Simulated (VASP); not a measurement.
# Ca2Zr2N (P6/mmm) in VASP: relaxation of cell and atoms with PBE

Aim: the relaxation of cell and atoms of Ca2Zr2N with PBE.

Program: VASP 6.6.1. These are calculated values, not measurements. Logs are shortened: lines on timing, memory, paths and dates and some standing lists are left out, and cuts for length are marked.

### 1 The cell of the first run

It takes space group P6/mmm (No. 191, hexagonal). The conventional cell has a = 4.421 Å, b = 4.421 Å, c = 8.902 Å, α = 90.00°, β = 90.00°, γ = 120.00°. Ca (site symmetry 6mm) has 1 N at 2.36 Å within 3.1 Å. Within 3.5 Å of Zr (site symmetry -6m2) lie 3 Zr at 2.55 Å and 3 N at 2.55 Å and 6 Ca at 3.48 Å. N (site symmetry 6/mmm) has 2 Ca at 2.36 Å and 6 Zr at 2.55 Å within 3.1 Å.

The cell was generated, and may not be a known phase.

### 2 Relaxation of cell and atoms, PBE

INCAR reads:

```
SYSTEM = Ca2Zr2N
PREC     = Accurate       ! precision mode
ENCUT    = 600            ! plane-wave cutoff, eV
EDIFF    = 1E-6           ! SCF threshold, eV
ISMEAR   = 0              ! smearing method
SIGMA    = 0.1            ! smearing width, eV
LREAL    = .False.        ! projectors in reciprocal space
LASPH    = .True.         ! aspherical terms in the spheres
NELM     = 60             ! most SCF steps
ALGO     = Normal         ! electronic algorithm
ISIF     = 3              ! what is computed and relaxed
LWAVE    = .False.        ! write WAVECAR
LCHARG   = .False.        ! write CHGCAR
GGA      = PE             ! functional
IBRION   = 2              ! ionic algorithm
NSW      = 100            ! ionic steps
EDIFFG   = -0.01          ! ionic threshold
```

KPOINTS reads:

```
regular mesh
0
Gamma
  12 12 4
  0 0 0
```

POSCAR reads:

```
Ca2Zr2N
1.0
    4.4208760396      0.0000000000      0.0000000000
   -2.2104380198      3.8285909573      0.0000000000
    0.0000000000      0.0000000000      8.9020839540
Ca Zr N
2 2 1
Direct
    0.0000000000      0.0000000000      0.7654352576
    0.0000000000      0.0000000000      0.2345647424
    0.3333333333      0.6666666667      0.5000000000
    0.6666666667      0.3333333333      0.5000000000
    0.0000000000      0.0000000000      0.5000000000
```

Potentials or basis: VASP PAW PBE potentials, release 64 (Ca_sv, Zr_sv, N).

Run with:

```console
> cat potpaw_PBE.64/Ca_sv/POTCAR potpaw_PBE.64/Zr_sv/POTCAR potpaw_PBE.64/N/POTCAR > POTCAR
> mpirun -np 1 vasp_std > vasp.out
```

OUTCAR:

```text
SYSTEM = Ca2Zr2N
   PREC = Accurate
   ENCUT = 600
   EDIFF = 1E-6
   ISMEAR = 0
   LREAL = .False.
   LASPH = .True.
   NELM = 60
   ISIF = 3
   GGA = PE
   IBRION = 2
   NSW = 100
   EDIFFG = -0.01

 ion  position               nearest neighbor table
   1  0.000  0.000  0.765-   5 2.36   4 3.48   3 3.48   4 3.48   3 3.48   4 3.48   3 3.48
   2  0.000  0.000  0.235-   5 2.36   4 3.48   3 3.48   4 3.48   3 3.48   4 3.48   3 3.48
   3  0.333  0.667  0.500-   5 2.55   4 2.55   4 2.55   5 2.55   5 2.55   4 2.55   1 3.48   2 3.48
                             1 3.48   2 3.48   1 3.48   2 3.48
   4  0.667  0.333  0.500-   3 2.55   5 2.55   3 2.55   5 2.55   5 2.55   3 2.55   1 3.48   2 3.48
                             2 3.48   1 3.48   2 3.48   1 3.48
   5  0.000  0.000  0.500-   1 2.36   2 2.36   3 2.55   4 2.55   4 2.55   3 2.55   4 2.55   3 2.55

  LATTYP: Found a hexagonal cell.
 ALAT       =     4.4208760396
 C/A-ratio  =     2.0136470406

  Lattice vectors:

 A1 = (   4.4208760396,   0.0000000000,   0.0000000000)
 A2 = (  -2.2104380198,   3.8285909573,   0.0000000000)
 A3 = (   0.0000000000,   0.0000000000,   8.9020839540)

Analysis of symmetry for initial positions (statically):
=====================================================================
 Subroutine PRICEL returns:
 Original cell was already a primitive cell.

 Routine SETGRP: Setting up the symmetry group for a
 hexagonal supercell.

 Subroutine GETGRP returns: Found 24 space group operations
 (whereof 24 operations were pure point group operations)
 out of a pool of 24 trial point group operations.

The static configuration has the point symmetry D_6h.

Analysis of symmetry for dynamics (positions and initial velocities):
=====================================================================
 Subroutine PRICEL returns:
 Original cell was already a primitive cell.

 Routine SETGRP: Setting up the symmetry group for a
 hexagonal supercell.

 Subroutine GETGRP returns: Found 24 space group operations
 (whereof 24 operations were pure point group operations)
 out of a pool of 24 trial point group operations.

The dynamic configuration has the point symmetry D_6h.

 Subroutine INISYM returns: Found 24 space group operations
 (whereof 24 operations are pure point group operations),
 and found     1 'primitive' translations

----------------------------------------------------------------------------------------

                                     Primitive cell

  volume of cell :     150.6742

  direct lattice vectors                    reciprocal lattice vectors
     4.420876040  0.000000000  0.000000000     0.226199511  0.130596349  0.000000000
    -2.210438020  3.828590957  0.000000000     0.000000000  0.261192698  0.000000000
     0.000000000  0.000000000  8.902083954     0.000000000  0.000000000  0.112333247

  length of vectors
     4.420876040  4.420876040  8.902083954     0.261192698  0.261192698  0.112333247

  position of ions in fractional coordinates (direct lattice)
     0.000000000  0.000000000  0.765435258
     0.000000000  0.000000000  0.234564742
     0.333333333  0.666666667  0.500000000
     0.666666667  0.333333333  0.500000000
     0.000000000  0.000000000  0.500000000

  ion indices of the primitive-cell ions
   primitive index   ion index
                 1           1
                 2           2
                 3           3
                 4           4
                 5           5

----------------------------------------------------------------------------------------

 KPOINTS: regular mesh

Automatic generation of k-mesh.
 Grid dimensions read from file:
 generate k-points for:   12   12    4

 Generating k-lattice:

  Cartesian coordinates                     Fractional coordinates (reciprocal lattice)
     0.018849959  0.010883029  0.000000000     0.083333333 -0.000000000  0.000000000
     0.000000000  0.021766058  0.000000000     0.000000000  0.083333333  0.000000000
     0.000000000  0.000000000  0.028083312     0.000000000  0.000000000  0.250000000

  Length of vectors
     0.021766058  0.021766058  0.028083312

  Shift w.r.t. Gamma in fractional coordinates (k-lattice)
     0.000000000  0.000000000  0.000000000

 Subroutine IBZKPT returns following result:
 ===========================================

 Found     57 irreducible k-points:

 Following reciprocal coordinates:
            Coordinates               Weight
  0.000000  0.000000  0.000000      1.000000
  0.083333  0.000000  0.000000      6.000000
  0.166667  0.000000  0.000000      6.000000
  0.250000  0.000000  0.000000      6.000000
  0.333333  0.000000  0.000000      6.000000
  0.416667  0.000000  0.000000      6.000000
[... 16 lines left out ...]
  0.250000  0.000000  0.250000     12.000000
  0.333333  0.000000  0.250000     12.000000
 [... further k-points ...]
   k-points           NKPTS =     57   k-points in BZ     NKDIM =     57   number of bands    NBANDS=     29
   number of dos      NEDOS =    301   number of ions     NIONS =      5
   total plane-waves  NPLWV =  93312
   dimension x,y,z NGX =    36 NGY =   36 NGZ =   72
   dimension x,y,z NGXF=    72 NGYF=   72 NGZF=  144
   ions per type =               2   2   1
   NGX,Y,Z   is equivalent  to a cutoff of  13.54, 13.54, 13.45 a.u.
   NGXF,Y,Z  is equivalent  to a cutoff of  27.08, 27.08, 26.89 a.u.
 SYSTEM =  Ca2Zr2N
   PREC   = accura    normal or accurate (medium, high low for compatibility)
   ISTART =      0    job   : 0-new  1-cont  2-samecut
   ICHARG =      2    charge: 1-file 2-atom 10-const
   ISPIN  =      1    spin polarized calculation?
   LNONCOLLINEAR =      F non collinear calculations
   LSORBIT =      F    spin-orbit coupling
   LASPH  =      T    aspherical Exc in radial PAW
   ENCUT  =  600.0 eV  44.10 Ry    6.64 a.u.   8.83  8.83 17.78*2*pi/ulx,y,z
   NELM   =     60;   NELMIN=  2; NELMDL= -5     # of ELM steps
   EDIFF  = 0.1E-05   stopping-criterion for ELM
   LREAL  =      F    real-space projection
   EDIFFG = -.1E-01   stopping-criterion for IOM
   NSW    =    100    number of steps for IOM
   IBRION =      2    ionic relax: 0-MD 1-quasi-New 2-CG
   NFREE  =      1    steps in history (QN), initial steepest desc. (CG)
   ISIF   =      3    stress and relaxation
   ISYM   =      2    0-nonsym 1-usesym 2-fastsym
   POTIM  = 0.5000    time-step for ionic-motion
   TEBEG  =    0.0;   TEEND  =   0.0 temperature during run
   PSTRESS=    0.0 pullay stress
   NELECT =      49.0000    total number of electrons
   NUPDOWN=      -1.0000    fix difference up-down
   EMIN   =  10.00;   EMAX   =-10.00  energy-range for DOS
   EFERMI =   0.00;   METHOD = LEGACY
   ISMEAR =     0;   SIGMA  =   0.10  broadening in eV -4-tet -1-fermi 0-gaus
   EFERMI_NEDOS =   21; number of points for ismear=-14 and -15
   IALGO  =     38    algorithm
   IMIX   =      4    mixing-type and parameters
     AMIX     =   0.40;   BMIX     =  1.00
     AMIX_MAG =   1.60;   BMIX_MAG =  1.00
  volume/ion in A,a.u.               =      30.13       203.36
  Fermi-wavevector in a.u.,A,eV,Ry     =   1.125798  2.127450 17.244316  1.267421
  Thomas-Fermi vector in A             =   2.262477
   LORBIT       =      0    0 simple, 1 ext, 2 COOP (PROOUT), +10 PAW based schemes
   GGA     = PE    functional components
   LHFCALC =     F    Hartree Fock is set to
   AEXX    =    0.0000 exact exchange contribution
   IVDW    =     0    specifies the selected vdW correction
   LEPSILON=     F    determine dielectric tensor
   LRPA    =     F    only Hartree local field effects (RPA)
 conjugate gradient relaxation of ions
 non-spin polarized calculation
 Gauss-broadening in eV      SIGMA  =   0.10
  energy-cutoff  :      600.00
  volume of cell :      150.67
 maximum number of plane-waves:      5055
 NGX is ok and might be reduce to    36

--------------------------------------- Ionic step        1  -------------------------------------------

 number of electron      49.0000000 magnetization

 Free energy of the ion-electron system (eV)
  ---------------------------------------------------
  ext. energy  EPLUGINS =         0.00000000
  ---------------------------------------------------
  free energy    TOTEN  =       -27.45247760 eV

  energy without entropy =      -27.42330929  energy(sigma->0) =      -27.43789344

------------------------ aborting loop because EDIFF is reached ----------------------------------------

  FORCE on cell =-STRESS in cart. coord.  units (eV):
  Direction    XX          YY          ZZ          XY          YZ          ZX
  --------------------------------------------------------------------------------------
  -------------------------------------------------------------------------------------
  Total       -0.1035403     -0.1035403      0.3126478      0.0000000     -0.0000000      0.0000000
  in kB       -1.1009839     -1.1009839      3.3245045      0.0000000     -0.0000000      0.0000000
  external PRESSURE =       0.3741789 kB  Pullay stress =       0.0000000 kB

 VOLUME and BASIS-vectors are now :
 -----------------------------------------------------------------------------
  energy-cutoff  :      600.00
  volume of cell :      150.67
      direct lattice vectors                 reciprocal lattice vectors
     4.420876040  0.000000000  0.000000000     0.226199511  0.130596349  0.000000000
    -2.210438020  3.828590957  0.000000000     0.000000000  0.261192698  0.000000000
     0.000000000  0.000000000  8.902083954     0.000000000  0.000000000  0.112333247
[... 157 lines left out ...]
 POSITION                                       TOTAL-FORCE (eV/Angst)
 -----------------------------------------------------------------------------------
      0.00000     -0.00000      6.85364        -0.000000      0.000000     -0.007406
      0.00000     -0.00000      2.09473        -0.000000     -0.000000      0.007406
     -0.00000      2.54800      4.47418        -0.000000      0.000000     -0.000000
      2.20663      1.27400      4.47418         0.000000     -0.000000      0.000000
      0.00000     -0.00000      4.47418        -0.000000     -0.000000     -0.000000
 -----------------------------------------------------------------------------------
    total drift:                                0.000000      0.000000     -0.000000

  FREE ENERGIE OF THE ION-ELECTRON SYSTEM (eV)
  ---------------------------------------------------
  free  energy   TOTEN  =       -27.4536608902 eV

  energy  without entropy=      -27.4246259736  energy(sigma->0) =      -27.43914343

--------------------------------------- Ionic step        6  -------------------------------------------

 number of electron      49.0000002 magnetization

 Free energy of the ion-electron system (eV)
  ---------------------------------------------------
  ext. energy  EPLUGINS =         0.00000000
  ---------------------------------------------------
  free energy    TOTEN  =       -27.45368011 eV

  energy without entropy =      -27.42458346  energy(sigma->0) =      -27.43913178

 E-fermi :   3.5829     XC(G=0):  -8.4074

 val. band max:        3.5817613901   @ k =   0.4167   0.0833   0.2500
 cond. band min:       3.5881387980   @ k =   0.1667   0.0833   0.0000
 fundamental gap:      0.0063774079
 Fermi energy:         3.5828978762

 k-point     1 :       0.0000    0.0000    0.0000
  band No.  band energies     occupation
      1     -45.3481      2.00000
      2     -44.5317      2.00000
      3     -37.6555      2.00000
      4     -37.6545      2.00000
      5     -24.3054      2.00000
      6     -24.3054      2.00000
[... 757 lines left out ...]
     28       4.6544      0.00000
     29       5.5708      0.00000

 [... further k-points ...]
[... 5 lines left out ...]
  --------------------------------------------------------------------------------------
  -------------------------------------------------------------------------------------
  Total        0.0388370      0.0388370      0.0159762      0.0000000      0.0000000      0.0000000
  in kB        0.4129540      0.4129540      0.1698752      0.0000000      0.0000000      0.0000000
  external PRESSURE =       0.3319277 kB  Pullay stress =       0.0000000 kB

 VOLUME and BASIS-vectors are now :
 -----------------------------------------------------------------------------
  energy-cutoff  :      600.00
  volume of cell :      150.68
      direct lattice vectors                 reciprocal lattice vectors
     4.409749386 -0.000000000  0.000000000     0.226770257  0.130925869  0.000000000
    -2.204874693  3.818954993 -0.000000000    -0.000000000  0.261851737  0.000000000
     0.000000000 -0.000000000  8.947383672    -0.000000000  0.000000000  0.111764515

 POSITION                                       TOTAL-FORCE (eV/Angst)
 -----------------------------------------------------------------------------------
     -0.00000     -0.00000      6.85268        -0.000000     -0.000000      0.003131
     -0.00000     -0.00000      2.09470        -0.000000      0.000000     -0.003131
     -0.00000      2.54597      4.47369        -0.000000     -0.000000      0.000000
      2.20487      1.27298      4.47369         0.000000     -0.000000     -0.000000
      4.40975     -0.00000      4.47369        -0.000000     -0.000000     -0.000000
 -----------------------------------------------------------------------------------
    total drift:                                0.000000      0.000000     -0.000000

  FREE ENERGIE OF THE ION-ELECTRON SYSTEM (eV)
  ---------------------------------------------------
  free  energy   TOTEN  =       -27.4536801053 eV

  energy  without entropy=      -27.4245834616  energy(sigma->0) =      -27.43913178

 reached required accuracy - stopping structural energy minimisation
```

It took 25 min on 1 thread of Oxide Virtual Turin-like, shared host; peak memory 0.48 GiB.

What came out:

```yaml
Free_energy: -27.4537 eV
Energy_gained_by_relaxing: 0.2 meV/atom
Ionic_steps: 6
Pressure_after_relaxing: 0.0 GPa
Largest_force_after_relaxing: 0.003 eV/Å
Band_gap_on_the_k_mesh: zero (an odd number of electrons rules out a gap without spin polarisation)
```

Forces on the atoms (eV/Å):
```
Ca   0.000  0.000  0.003
Ca   0.000  0.000 -0.003
Zr   0.000  0.000  0.000
Zr   0.000  0.000  0.000
N    0.000  0.000  0.000
```

Step by step:
```csv
step,energy change (eV),largest force (eV/Å),pressure (GPa),volume (Å³)
1,0.0000,0.0508,0.04,150.67
2,-0.0010,0.0171,-0.02,150.83
3,-0.0012,0.0100,-0.06,150.95
4,-0.0012,0.0068,-0.05,150.93
5,-0.0012,0.0074,-0.06,150.94
6,-0.0012,0.0031,0.03,150.68
```

Final structure:
```cif
data_structure
_symmetry_space_group_name_H-M 'P 1'
_symmetry_Int_Tables_number 1
_cell_length_a 4.4097
_cell_length_b 4.4097
_cell_length_c 8.9474
_cell_angle_alpha 90.000
_cell_angle_beta 90.000
_cell_angle_gamma 120.000
_cell_volume 150.68
loop_
_atom_site_label
_atom_site_type_symbol
_atom_site_fract_x
_atom_site_fract_y
_atom_site_fract_z
_atom_site_occupancy
Ca1 Ca 0.00000 0.00000 0.76589 1
Ca2 Ca 0.00000 0.00000 0.23411 1
Zr1 Zr 0.33333 0.66667 0.50000 1
Zr2 Zr 0.66667 0.33333 0.50000 1
N1 N 0.00000 0.00000 0.50000 1
```

Levels at points of the mesh, in eV from the Fermi level:
| k point | band 20 | band 21 | band 22 | band 23 | band 24 | band 25 | band 26 | band 27 | band 28 | band 29 |
| --- | --- | --- | --- | --- | --- | --- | --- | --- | --- | --- |
| (0.00, 0.00, 0.00) | -3.37 | -2.91 | -0.82 | -0.59 | -0.59 | -0.29 | 0.85 | 1.66 | 1.66 | 2.11 |
| (0.50, 0.00, 0.00) | -3.81 | -1.30 | -1.18 | -0.61 | -0.37 | 0.15 | 0.21 | 0.93 | 1.01 | 1.44 |
| (0.00, 0.00, 0.50) | -3.54 | -2.50 | -1.71 | -0.60 | -0.60 | 0.82 | 0.85 | 1.67 | 1.67 | 2.04 |
| (0.50, 0.00, 0.50) | -3.85 | -1.30 | -1.16 | -0.44 | -0.05 | -0.04 | 0.04 | 0.85 | 0.93 | 1.04 |
